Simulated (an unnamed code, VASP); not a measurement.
**One calculation of Ti6Ge, two programs**

The input INCAR:

```
SYSTEM = Ti6Ge
PREC = Accurate ; ENCUT = 600
EDIFF = 1E-6 ; ISMEAR = 0
SIGMA = 0.2 ; LREAL = .FALSE.
LASPH = .TRUE. ; NELM = 100
ALGO = Normal ; ISIF = 3
LWAVE = .FALSE. ; LCHARG = .FALSE.
GGA = PE ; IBRION = 2
NSW = 36 ; EDIFFG = -0.08
```

The input KPOINTS:

```
Automatic mesh
0
G
  3 3 4
  0 0 0
```

The input POSCAR:

```
Ti6Ge
1.0
    5.6043868000      0.0000000000      0.0000000000
    0.0000000000      5.6043868000      0.0000000000
    0.0000000000      0.0000000000      4.0397850900
Ti Ge
6 1
Direct
    0.8135635500      0.8135635500      0.0000000000
    0.1864364500      0.1864364500      0.0000000000
    0.1864364500      0.8135635500      0.0000000000
    0.8135635500      0.1864364500      0.0000000000
    0.0000000000      0.5000000000      0.0000000000
    0.5000000000      0.0000000000      0.0000000000
    0.5000000000      0.5000000000      0.0000000000
```

Input for the unnamed code:

```yaml
crystal:
  lattice:
    - [5.6043868, 0.0, 0.0]
    - [0.0, 5.6043868, 0.0]
    - [0.0, 0.0, 4.03978509]
  atoms:
    - { symbol: Ti, position: [0.81356355, 0.81356355, 0.0] }
    - { symbol: Ti, position: [0.18643645, 0.18643645, 0.0] }
    - { symbol: Ti, position: [0.18643645, 0.81356355, 0.0] }
    - { symbol: Ti, position: [0.81356355, 0.18643645, 0.0] }
    - { symbol: Ti, position: [0.0, 0.5, 0.0] }
    - { symbol: Ti, position: [0.5, 0.0, 0.0] }
    - { symbol: Ge, position: [0.5, 0.5, 0.0] }
basis:
  ecutwfc: 420
kpoints:
  mp_grid: { grid: [3, 3, 4] }
hamiltonian:
  xc: pbe
scf:
  occupations: { method: gaussian, width: 0.2 }
  lower_state_search: "off"
output:
  forces: true
  stress: true
  eigenvalues: true
relax:
  adjacent_minimum: "off"
  f_tol: 0.08
  max_steps: 16
  cell: { stress_tol: 0.8 }
```

Alike in both runs: task relaxation of cell and atoms; functional PBE; k mesh 3 × 3 × 4; occupations gaussian, width 0.2 eV; no spin polarisation.

|  | VASP | unnamed code |
| --- | --- | --- |
| version | VASP 6.6.1 | unnamed code |
| potentials or method | VASP PAW PBE potentials, release 64 (Ti_sv, Ge_d) | scalar-relativistic, plane waves, PAW |
| plane-wave cutoff (eV) | 600 | 420 |
| valence electrons in the cell | 86 | 86 |

|  | VASP | unnamed code | unnamed code less VASP |
| --- | --- | --- | --- |
| gap on the k mesh at the Fermi level, each at its own relaxed structure (eV) | none | none | - |
| relaxed volume (Å³/atom) | 18.61 | 18.70 | +0.090 |
| relaxed length of the cell vector where the two differ most in proportion (Å) | 2.729 | 2.736 | +0.0072 |

A gap of «none» marks a metal or a gap that the smearing closes.

The k mesh is coarse, so the values compare programs but aren't converged.

Time and hardware:

|  | unnamed code | VASP |
| --- | --- | --- |
| wall time | 109 s | not given |
| run on | 1 thread | 1 core |
| processor | Intel Xeon at 2.7 GHz | AMD EPYC 9R45 (Zen 5) |
| launch command | `dft run input.yaml --threads 1 --pin off --max-ram 2560MiB --backend cpu --events-out ev --progress --plain --runs-dir out` | `mpirun -np 1 vasp_std > vasp.out` |

Each time is that of a single run on a host shared with other jobs, which can slow it. The unnamed code's time covers its whole relaxation, of 14 steps. The unnamed code was a development build.
